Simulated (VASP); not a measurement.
Here is a VASP 6.6.1 calculation.

INCAR

```
SYSTEM = Be2H3O
PREC     = Accurate       ! precision mode
ENCUT    = 600            ! plane-wave cutoff, eV
EDIFF    = 1E-6           ! SCF threshold, eV
ISMEAR   = 0              ! smearing method
SIGMA    = 0.2            ! smearing width, eV
LREAL    = .FALSE.        ! projectors in reciprocal space
LASPH    = .TRUE.         ! aspherical terms in the spheres
NELM     = 120            ! most SCF steps
ALGO     = Normal         ! electronic algorithm
ISIF     = 2              ! what is computed and relaxed
LWAVE    = .FALSE.        ! write WAVECAR
LCHARG   = .FALSE.        ! write CHGCAR
GGA      = PE             ! functional
NBANDS   = 16             ! bands
GGA_COMPAT= .FALSE.
```

KPOINTS

```
Automatic mesh
0
G
  7 7 7
  0 0 0
```

POSCAR

```
Be2H3O
1.0
   -1.2882594589      1.5508241525      4.2939989080
    1.2882594589     -1.5508241525      4.2939989080
    1.2882594589      1.5508241525     -4.2939989080
Be H O
2 3 1
Direct
    0.6402241379      0.6402241379      0.0000000000
    0.3597758621      0.3597758621      0.0000000000
    0.5000000000      0.0000000000      0.5000000000
    0.2568387282      0.7568387282      0.5000000000
    0.7431612718      0.2431612718      0.5000000000
    0.0000000000      0.0000000000      0.0000000000
```

Potentials or basis: VASP PAW PBE potentials, release 64 (Be, H, O).

Run with:

```bash
$ cat potpaw_PBE.64/Be/POTCAR potpaw_PBE.64/H/POTCAR potpaw_PBE.64/O/POTCAR > POTCAR
$ mpirun -np 1 vasp_std > vasp.out
```

(1) What does it give for the band gap on the k mesh?

(2) What does it give for the pressure?

(3) What does it give for the largest force?

Results:

(1) zero (an odd number of electrons rules out a gap without spin polarisation).

(2) -0.5 GPa.

(3) 0.066 eV/Å.

Caveat: the k points lie up to 0.36 Å⁻¹ apart, too coarse for converged energies and pressures of a metal; an odd number of electrons without spin polarisation forces a metal; a magnetic or distorted state may lie lower.

The PBE single point behind this (6 atoms in its input) took 87 s (wall time) on one MPI rank of Intel Xeon 8481C. The host was shared, so the time is rough.
